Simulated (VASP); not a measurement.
# ScIr (P1) in VASP: relaxation of the atoms with LDA

Aim: the relaxation of the atoms of ScIr with LDA.

Everything below comes from runs of VASP 6.6.1. Logs are shortened: lines on timing, memory, paths and dates and some standing lists are left out, and cuts for length are marked.

## (1) The cell of the first run

The typed cell holds 2 atoms: a = 3.206 Å, b = 3.206 Å, c = 3.206 Å, α = 90.00°, β = 90.00°, γ = 90.00°.

## (2) Relaxation of the atoms, LDA

INCAR

```
ALGO = Normal
EDIFF = 1E-7
EDIFFG = -0.01
ENCUT = 450
GGA = CA
GGA_COMPAT = False
IBRION = 2
ISIF = 2
ISMEAR = 1
LASPH = True
LCHARG = False
LREAL = False
LWAVE = False
NELM = 120
NELMIN = 4
NSW = 60
PREC = Accurate
SIGMA = 0.01
```

KPOINTS

```
Automatic mesh
0
Gamma
  4 4 4
  0.5 0.5 0.5
```

POSCAR

```
ScIr
1.0
    3.2060000000      0.0000000000      0.0000000000
    0.0000000000      3.2060000000      0.0000000000
    0.0000000000      0.0000000000      3.2060000000
Sc Ir
1 1
Direct
    0.5093414661      0.4915626133      0.5092073439
   -0.0151610475     -0.0018416479      0.0031588985
```

Potentials or basis: VASP PAW LDA potentials, release 64 (Sc_sv, Ir).

Command:

```sh
$ cat potpaw_LDA.64/Sc_sv/POTCAR potpaw_LDA.64/Ir/POTCAR > POTCAR
$ mpirun -np 1 vasp_std > vasp.out
```

OUTCAR:

```text
EDIFF = 1E-7
   EDIFFG = -0.01
   ENCUT = 450
   GGA = CA
   IBRION = 2
   ISIF = 2
   ISMEAR = 1
   LASPH = True
   LREAL = False
   NELM = 120
   NELMIN = 4
   NSW = 60
   PREC = Accurate

 ion  position               nearest neighbor table
   1  0.509  0.492  0.509-   2 2.71   2 2.73   2 2.73   2 2.76   2 2.80   2 2.82   2 2.82   2 2.85

   2  0.985  0.998  0.003-   1 2.71   1 2.73   1 2.73   1 2.76   1 2.80   1 2.82   1 2.82   1 2.85

  LATTYP: Found a simple cubic cell.
 ALAT       =     3.2060000000

  Lattice vectors:

 A1 = (   3.2060000000,   0.0000000000,   0.0000000000)
 A2 = (   0.0000000000,   3.2060000000,   0.0000000000)
 A3 = (   0.0000000000,   0.0000000000,   3.2060000000)

Analysis of symmetry for initial positions (statically):
=====================================================================
 Subroutine PRICEL returns:
 Original cell was already a primitive cell.

 Routine SETGRP: Setting up the symmetry group for a
 simple cubic supercell.

 Subroutine GETGRP returns: Found  1 space group operations
 (whereof  1 operations were pure point group operations)
 out of a pool of 48 trial point group operations.

The static configuration has the point symmetry C_1 .

Analysis of symmetry for dynamics (positions and initial velocities):
=====================================================================
 Subroutine PRICEL returns:
 Original cell was already a primitive cell.

 Routine SETGRP: Setting up the symmetry group for a
 simple cubic supercell.

 Subroutine GETGRP returns: Found  1 space group operations
 (whereof  1 operations were pure point group operations)
 out of a pool of 48 trial point group operations.

The dynamic configuration has the point symmetry C_1 .

 Subroutine INISYM returns: Found  1 space group operations
 (whereof  1 operations are pure point group operations),
 and found     1 'primitive' translations

----------------------------------------------------------------------------------------

                                     Primitive cell

  volume of cell :      32.9527

  direct lattice vectors                    reciprocal lattice vectors
     3.206000000  0.000000000  0.000000000     0.311915159  0.000000000  0.000000000
     0.000000000  3.206000000  0.000000000     0.000000000  0.311915159  0.000000000
     0.000000000  0.000000000  3.206000000     0.000000000  0.000000000  0.311915159

  length of vectors
     3.206000000  3.206000000  3.206000000     0.311915159  0.311915159  0.311915159

  position of ions in fractional coordinates (direct lattice)
     0.509341466  0.491562613  0.509207344
     0.984838952  0.998158352  0.003158898

  ion indices of the primitive-cell ions
   primitive index   ion index
                 1           1
                 2           2

----------------------------------------------------------------------------------------

 KPOINTS: Automatic mesh

Automatic generation of k-mesh.
 Grid dimensions read from file:
 generate k-points for:    4    4    4

 Generating k-lattice:

  Cartesian coordinates                     Fractional coordinates (reciprocal lattice)
     0.077978790  0.000000000  0.000000000     0.250000000  0.000000000  0.000000000
     0.000000000  0.077978790  0.000000000     0.000000000  0.250000000  0.000000000
     0.000000000  0.000000000  0.077978790     0.000000000  0.000000000  0.250000000

  Length of vectors
     0.077978790  0.077978790  0.077978790

  Shift w.r.t. Gamma in fractional coordinates (k-lattice)
     0.500000000  0.500000000  0.500000000

 Subroutine IBZKPT returns following result:
 ===========================================

 Found     32 irreducible k-points:

 Following reciprocal coordinates:
            Coordinates               Weight
  0.125000  0.125000  0.125000      2.000000
 -0.125000  0.125000  0.125000      2.000000
 -0.125000 -0.125000  0.125000      2.000000
  0.125000 -0.125000  0.125000      2.000000
  0.375000  0.125000  0.125000      2.000000
  0.125000  0.375000  0.125000      2.000000
[... 16 lines left out ...]
 -0.375000 -0.375000  0.125000      2.000000
 -0.125000 -0.375000  0.375000      2.000000
 [... further k-points ...]
   k-points           NKPTS =     32   k-points in BZ     NKDIM =     32   number of bands    NBANDS=     14
   number of dos      NEDOS =    301   number of ions     NIONS =      2
   total plane-waves  NPLWV =  13824
   dimension x,y,z NGX =    24 NGY =   24 NGZ =   24
   dimension x,y,z NGXF=    48 NGYF=   48 NGZF=   48
   ions per type =               1   1
   NGX,Y,Z   is equivalent  to a cutoff of  12.45, 12.45, 12.45 a.u.
   NGXF,Y,Z  is equivalent  to a cutoff of  24.89, 24.89, 24.89 a.u.
 SYSTEM =  unknown system
   PREC   = accura    normal or accurate (medium, high low for compatibility)
   ISTART =      0    job   : 0-new  1-cont  2-samecut
   ICHARG =      2    charge: 1-file 2-atom 10-const
   ISPIN  =      1    spin polarized calculation?
   LNONCOLLINEAR =      F non collinear calculations
   LSORBIT =      F    spin-orbit coupling
   LASPH  =      T    aspherical Exc in radial PAW
   ENCUT  =  450.0 eV  33.07 Ry    5.75 a.u.   5.55  5.55  5.55*2*pi/ulx,y,z
   NELM   =    120;   NELMIN=  4; NELMDL= -5     # of ELM steps
   EDIFF  = 0.1E-06   stopping-criterion for ELM
   LREAL  =      F    real-space projection
   EDIFFG = -.1E-01   stopping-criterion for IOM
   NSW    =     60    number of steps for IOM
   IBRION =      2    ionic relax: 0-MD 1-quasi-New 2-CG
   NFREE  =      1    steps in history (QN), initial steepest desc. (CG)
   ISIF   =      2    stress and relaxation
   ISYM   =      2    0-nonsym 1-usesym 2-fastsym
   POTIM  = 0.5000    time-step for ionic-motion
   TEBEG  =    0.0;   TEEND  =   0.0 temperature during run
   PSTRESS=    0.0 pullay stress
   NELECT =      20.0000    total number of electrons
   NUPDOWN=      -1.0000    fix difference up-down
   EMIN   =  10.00;   EMAX   =-10.00  energy-range for DOS
   EFERMI =   0.00;   METHOD = LEGACY
   ISMEAR =     1;   SIGMA  =   0.01  broadening in eV -4-tet -1-fermi 0-gaus
   EFERMI_NEDOS =   21; number of points for ismear=-14 and -15
   IALGO  =     38    algorithm
   IMIX   =      4    mixing-type and parameters
     AMIX     =   0.40;   BMIX     =  1.00
     AMIX_MAG =   1.60;   BMIX_MAG =  1.00
  volume/ion in A,a.u.               =      16.48       111.19
  Fermi-wavevector in a.u.,A,eV,Ry     =   1.386079  2.619309 26.139716  1.921215
  Thomas-Fermi vector in A             =   2.510429
   LORBIT       =      0    0 simple, 1 ext, 2 COOP (PROOUT), +10 PAW based schemes
   GGA     = CA    functional components
   LHFCALC =     F    Hartree Fock is set to
   AEXX    =    0.0000 exact exchange contribution
   IVDW    =     0    specifies the selected vdW correction
   LEPSILON=     F    determine dielectric tensor
   LRPA    =     F    only Hartree local field effects (RPA)
 conjugate gradient relaxation of ions
 non-spin polarized calculation
 Methfessel and Paxton  Order N= 1 SIGMA  =   0.01
  energy-cutoff  :      450.00
  volume of cell :       32.95
 maximum number of plane-waves:       716
 NGX is ok and might be reduce to    24
   NGX = 11   NGY = 11   NGZ = 11

--------------------------------------- Ionic step        1  -------------------------------------------

 number of electron      19.9999995 magnetization

 Free energy of the ion-electron system (eV)
  ---------------------------------------------------
  ext. energy  EPLUGINS =         0.00000000
  ---------------------------------------------------
  free energy    TOTEN  =       -19.47108516 eV

  energy without entropy =      -19.47108516  energy(sigma->0) =      -19.47108516

------------------------ aborting loop because EDIFF is reached ----------------------------------------

  FORCE on cell =-STRESS in cart. coord.  units (eV):
  Direction    XX          YY          ZZ          XY          YZ          ZX
  --------------------------------------------------------------------------------------
  -------------------------------------------------------------------------------------
  Total       -1.5913781     -1.5626474     -1.5624451     -0.0233879     -0.0058884      0.0213878
  in kB      -77.3737090    -75.9768028    -75.9669664     -1.1371323     -0.2862966      1.0398866
  external PRESSURE =     -76.4391594 kB  Pullay stress =       0.0000000 kB

 VOLUME and BASIS-vectors are now :
 -----------------------------------------------------------------------------
  energy-cutoff  :      450.00
  volume of cell :       32.95
      direct lattice vectors                 reciprocal lattice vectors
     3.206000000  0.000000000  0.000000000     0.311915159  0.000000000  0.000000000
     0.000000000  3.206000000  0.000000000     0.000000000  0.311915159  0.000000000
     0.000000000  0.000000000  3.206000000     0.000000000  0.000000000  0.311915159
[... 37 lines left out ...]
 POSITION                                       TOTAL-FORCE (eV/Angst)
 -----------------------------------------------------------------------------------
      1.61263      1.58147      1.62746        -0.202088      0.053990     -0.049521
      3.17771      3.19457      0.01519         0.202088     -0.053990      0.049521
 -----------------------------------------------------------------------------------
    total drift:                                0.000276      0.000015     -0.000017

  FREE ENERGIE OF THE ION-ELECTRON SYSTEM (eV)
  ---------------------------------------------------
  free  energy   TOTEN  =       -19.4854553004 eV

  energy  without entropy=      -19.4854553004  energy(sigma->0) =      -19.48545530

--------------------------------------- Ionic step        3  -------------------------------------------

 number of electron      20.0000001 magnetization

 Free energy of the ion-electron system (eV)
  ---------------------------------------------------
  ext. energy  EPLUGINS =         0.00000000
  ---------------------------------------------------
  free energy    TOTEN  =       -19.48979181 eV

  energy without entropy =      -19.48979181  energy(sigma->0) =      -19.48979181

 E-fermi :   5.6576     XC(G=0): -12.5960

 val. band max:        5.5718685522   @ k =   0.3750  -0.3750   0.1250
 cond. band min:       8.0448783237   @ k =   0.3750  -0.3750   0.3750
 fundamental gap:      2.4730097716
 Fermi energy:         5.6576432602

 k-point     1 :       0.1250    0.1250    0.1250
  band No.  band energies     occupation
      1     -41.5366      2.00000
      2     -20.4734      2.00000
      3     -20.4565      2.00000
      4     -20.4565      2.00000
      5       0.1135      2.00000
      6       2.7216      2.00000
      7       2.7216      2.00000
      8       5.0202      2.00000
      9       5.0202      2.00000
     10       5.5027      2.00000
     11       9.1585      0.00000
     12       9.1585      0.00000
     13       9.4863      0.00000
     14      10.7602      0.00000

 k-point     2 :      -0.1250    0.1250    0.1250
  band No.  band energies     occupation
      1     -41.5366      2.00000
      2     -20.4734      2.00000
      3     -20.4565      2.00000
      4     -20.4565      2.00000
      5       0.1135      2.00000
      6       2.7216      2.00000
      7       2.7216      2.00000
      8       5.0202      2.00000
      9       5.0202      2.00000
     10       5.5027      2.00000
[... 362 lines left out ...]
 k-point    24 :      -0.1250   -0.3750    0.3750
  band No.  band energies     occupation
      1     -41.4969      2.00000
      2     -20.6418      2.00000
      3     -20.6309      2.00000
      4     -20.4261      2.00000
      5       2.2752      2.00000
      6       2.7942      2.00000
      7       4.0536      2.00000
      8       4.2222      2.00000
      9       5.3794      2.00000
     10       5.5719      2.00000
     11       8.3499      0.00000
     12       8.8019      0.00000
     13       9.6053      0.00000
     14      11.0817      0.00000

 [... further k-points ...]

------------------------ aborting loop because EDIFF is reached ----------------------------------------

  FORCE on cell =-STRESS in cart. coord.  units (eV):
  Direction    XX          YY          ZZ          XY          YZ          ZX
  --------------------------------------------------------------------------------------
  -------------------------------------------------------------------------------------
  Total       -1.6511145     -1.6511307     -1.6510824      0.0000371     -0.0000753     -0.0000449
  in kB      -80.2781262    -80.2789109    -80.2765636      0.0018052     -0.0036596     -0.0021826
  external PRESSURE =     -80.2778669 kB  Pullay stress =       0.0000000 kB

 VOLUME and BASIS-vectors are now :
 -----------------------------------------------------------------------------
  energy-cutoff  :      450.00
  volume of cell :       32.95
      direct lattice vectors                 reciprocal lattice vectors
     3.206000000  0.000000000  0.000000000     0.311915159  0.000000000  0.000000000
     0.000000000  3.206000000  0.000000000     0.000000000  0.311915159  0.000000000
     0.000000000  0.000000000  3.206000000     0.000000000  0.000000000  0.311915159

 POSITION                                       TOTAL-FORCE (eV/Angst)
 -----------------------------------------------------------------------------------
      1.59396      1.58654      1.62281        -0.002794     -0.000222      0.000184
      3.19638      3.18950      0.01984         0.002794      0.000222     -0.000184
 -----------------------------------------------------------------------------------
    total drift:                                0.000297      0.000137     -0.000149

  FREE ENERGIE OF THE ION-ELECTRON SYSTEM (eV)
  ---------------------------------------------------
  free  energy   TOTEN  =       -19.4897918051 eV

  energy  without entropy=      -19.4897918051  energy(sigma->0) =      -19.48979181

 reached required accuracy - stopping structural energy minimisation
```

Run time: 46 s. Hardware: 1 thread of Intel Xeon 8481C, shared host; peak memory 0.14 GiB.

Results:

| Quantity | Value |
| --- | --- |
| Free energy | -19.4898 eV |
| Energy gained by relaxing | 9.4 meV/atom |
| Ionic steps | 3 |
| Pressure after relaxing | -8.0 GPa |
| Band gap on the k mesh | 2.47 eV (least direct gap 2.78 eV) |

Forces in eV/Å, atoms in the order of the input:
```
Sc  -0.003  0.000  0.000
Ir   0.003  0.000  0.000
```

Step by step:
```tsv
step	energy change (eV)	largest force (eV/Å)	pressure (GPa)
1	0.0000	0.4489	-7.64
2	-0.0144	0.2150	-7.94
3	-0.0187	0.0028	-8.03
```

Final structure:
```xyz
2
Lattice="3.2060 0.0000 0.0000 0.0000 3.2060 0.0000 0.0000 0.0000 3.2060" Properties=species:S:1:pos:R:3 pbc="T T T"
Sc    1.5940    1.5865    1.6228
Ir    3.1964    3.1895    0.0198
```

Caveat: spin-orbit coupling is left out, which moves the levels of the heavy elements; a shifted mesh leaves out Γ, where band edges can lie. A k mesh can miss the band edges.
